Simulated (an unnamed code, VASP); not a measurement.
SnO2 in VASP and in the unnamed code

INCAR

```
ALGO     = Normal         # electronic algorithm
EDIFF    = 1E-6           # SCF threshold, eV
ENCUT    = 520            # plane-wave cutoff, eV
ISIF     = 2              # what is computed and relaxed
ISMEAR   = 0              # smearing method
LASPH    = True           # aspherical terms in the spheres
LCHARG   = True           # write CHGCAR
LELF     = True           # ELF
LREAL    = False          # projectors in reciprocal space
LVHAR    = True         
LWAVE    = False          # write WAVECAR
NBANDS   = 35             # bands
NELM     = 80             # most SCF steps
PREC     = Accurate       # precision mode
SIGMA    = 0.05           # smearing width, eV
```

The input KPOINTS:

```
k-points
0
Gamma
  8 8 8
```

POSCAR

```
SnO2
1.0
   -1.9861130375      1.9861130375      5.0901677907
    1.9861130375     -1.9861130375      5.0901677907
    1.9861130375      1.9861130375     -5.0901677907
Sn O
2 4
Direct
    0.7162952211      0.2489744281      0.4930394627
    0.0102619406     -0.0010665605     -0.0295279313
    0.7594648176      0.7375946404     -0.0415918248
    0.9999803666      0.5701337456      0.6527934571
    0.2412804862      0.1770457394     -0.0120998420
    0.5227171679      0.0173180069      0.4373866784
```

Input for the unnamed code:

```yaml
crystal:
  lattice:
    - [-1.9861130375, 1.9861130375, 5.0901677907]
    - [1.9861130375, -1.9861130375, 5.0901677907]
    - [1.9861130375, 1.9861130375, -5.0901677907]
  atoms:
    - { symbol: Sn, position: [0.7162952211, 0.2489744281, 0.4930394627] }
    - { symbol: Sn, position: [0.0102619406, -0.0010665605, -0.0295279313] }
    - { symbol: O, position: [0.7594648176, 0.7375946404, -0.0415918248] }
    - { symbol: O, position: [0.9999803666, 0.5701337456, 0.6527934571] }
    - { symbol: O, position: [0.2412804862, 0.1770457394, -0.012099842] }
    - { symbol: O, position: [0.5227171679, 0.0173180069, 0.4373866784] }
basis:
  ecutwfc: 420
kpoints:
  mp_grid: { grid: [8, 8, 8] }
hamiltonian:
  xc: lda
scf:
  occupations: { method: gaussian, width: 0.05 }
output:
  forces: true
  stress: true
  eigenvalues: true
```

Change from the starting cell: all atoms moved at random, sigma 0.15 Å a component.

Alike in both runs: task single point; functional LDA; k mesh 8 × 8 × 8; occupations gaussian, width 0.05 eV; no spin polarisation.

|  | VASP | unnamed code |
| --- | --- | --- |
| version | VASP 6.6.1 | unnamed code |
| potentials or method | VASP PAW LDA potentials, release 64 (Sn_d, O) | scalar-relativistic, plane waves, PAW |
| plane-wave cutoff (eV) | 520 | 420 |
| valence electrons in the cell | 52 | 52 |

|  | VASP | unnamed code | unnamed code less VASP |
| --- | --- | --- | --- |
| gap on the k mesh at the Fermi level (eV) | 0.60 | 0.59 | -0.005 |
| least direct gap on the mesh (eV) | 0.94 | 0.93 | -0.007 |
| rms of the force components (eV/Å) | 6.577 | 6.929 | +0.3518 |

LDA's correlation is that of Perdew and Zunger in VASP and of Perdew and Wang (1992) in the unnamed code. Atom by atom the forces differ by 0.436 eV/Å (rms over components).

Run times:

- unnamed code: 22 s of wall time on 2 threads of a virtual AMD Turin (Zen 5), started by `dft run input.yaml --threads 2 --pin off --max-ram 5120MiB --backend cpu --events-out ev --progress --plain --runs-dir out`.

Each run was timed once on a shared host, so it is rough. A run may also have computed things that aren't shown. The unnamed code was a development build.
